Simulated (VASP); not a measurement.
HfB, 4 atoms in the cell. Symmetry: C2/m, No. 12, monoclinic system. Conventional cell: a = 5.797 Å, b = 3.418 Å, c = 3.418 Å, α = 90.00°, β = 123.51°, γ = 90.00°. Hf (site symmetry 2/m) has 6 B at 2.42 Å within 3.2 Å. Within 3.2 Å of B (site symmetry 2/m) lie 6 Hf at 2.42 Å.  This cell differs from its parent crystal: shear of c along a, cell held: +4.5 %.

| Quantity | Value |
| --- | --- |
| Program | VASP 6.6.1 |
| Task | single point |
| Functional | PBE |
| Potentials or basis | VASP PAW PBE potentials, release 64 (Hf_pv, B) |
| Cutoff | 520 eV |
| k mesh | 12 × 12 × 10 |
| Occupations | gaussian, width 0.1 eV |
| Spin | no spin polarisation |
| Dipole correction | no |
| Further INCAR settings | ALGO = Normal; EDIFF = 1e-06; NBANDS = 21 |

Potentials or basis: VASP PAW PBE potentials, release 64 (Hf_pv, B).

Run with:

```sh
$ cat potpaw_PBE.64/Hf_pv/POTCAR potpaw_PBE.64/B/POTCAR > POTCAR
$ mpirun -np 1 vasp_std > vasp.out
```

Hardware: 1 thread of Intel Xeon 6975P-C (shared host).

Question: How long does it take, and how much memory?

Answer: It took 4.2 min on 1 thread of Intel Xeon 6975P-C (shared host), peak memory 0.54 GiB. Counts: scf iterations 11, k points 434.
